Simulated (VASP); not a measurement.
Set up this calculation in VASP 6.6.1, as the native input.

* Task: single point
* Functional: r2SCAN
* Potentials or basis: VASP PAW PBE potentials, release 64 (B, As)
* Cutoff: 520 eV
* k mesh: 10 × 10 × 10
* Occupations: gaussian, width 0.05 eV
* Spin: no spin polarisation
* Dipole correction: no
* Further INCAR settings: ALGO = Normal; EDIFF = 1e-06; NBANDS = 11

BAs:

```
B As
1.0
     0.00000    2.58327    2.39192
     2.58327    0.00000    2.39192
     2.58327    2.58327    0.00000
B As
1 1
Direct
  0.00000 0.00000 0.00000
  0.75000 0.75000 0.75000
```

This cell differs from its parent crystal: strain +0.080 along x and y, +0.000 along z.

The input as run:

POSCAR

```
BAs
1.0
    0.0000000000      2.5832705719      2.3919171962
    2.5832705719      0.0000000000      2.3919171962
    2.5832705719      2.5832705719      0.0000000000
B As
1 1
Direct
    0.0000000000      0.0000000000      0.0000000000
    0.7500000000      0.7500000000      0.7500000000
```

INCAR.step1

```
PREC     = Accurate       # precision mode
ENCUT    = 520            # plane-wave cutoff, eV
ISMEAR   = 0              # smearing method
SIGMA    = 0.05           # smearing width, eV
LREAL    = F              # projectors in reciprocal space
LASPH    = T              # aspherical terms in the spheres
NELM     = 100            # most SCF steps
NBANDS   = 11             # bands
GGA      = PE             # functional
ALGO     = Normal         # electronic algorithm
EDIFF    = 1E-4           # SCF threshold, eV
LWAVE    = T              # write WAVECAR
LCHARG   = F              # write CHGCAR
```

INCAR.step2

```
PREC     = Accurate       # precision mode
ENCUT    = 520            # plane-wave cutoff, eV
EDIFF    = 1E-6           # SCF threshold, eV
ISMEAR   = 0              # smearing method
SIGMA    = 0.05           # smearing width, eV
LREAL    = F              # projectors in reciprocal space
LASPH    = T              # aspherical terms in the spheres
NELM     = 100            # most SCF steps
ALGO     = Normal         # electronic algorithm
ISIF     = 2              # what is computed and relaxed
LWAVE    = F              # write WAVECAR
LCHARG   = F              # write CHGCAR
METAGGA  = R2SCAN         # meta-GGA
LMIXTAU  = T            
NBANDS   = 11             # bands
ISTART   = 1
```

KPOINTS

```
Automatic mesh
0
Gamma
  10 10 10
```

Potentials or basis: VASP PAW PBE potentials, release 64 (B, As).

The run is started by

```console
$ cat potpaw_PBE.64/B/POTCAR potpaw_PBE.64/As/POTCAR > POTCAR
$ cp INCAR.step1 INCAR
$ mpirun -np 1 vasp_std > vasp.out
$ cp INCAR.step2 INCAR
$ mpirun -np 1 vasp_std > vasp.out
```

Results of the run:

```json
{"Pressure": "-15.7 GPa", "Band gap on the k mesh": "0.47 eV (least direct gap 2.53 eV)"}
```

Caveat: the cell differs from its parent crystal (strain +0.080 along x and y, +0.000 along z); the stress differs along the axes, from -20 to -7 GPa; semilocal functionals underestimate gaps, and a narrow one can read as zero; the PAW data sets were made with another functional, which shifts forces and pressure a little.

It took 120 s on 1 thread of AMD EPYC 7R13 Processor (Zen 3), with other jobs on the host, peak memory 0.16 GiB.
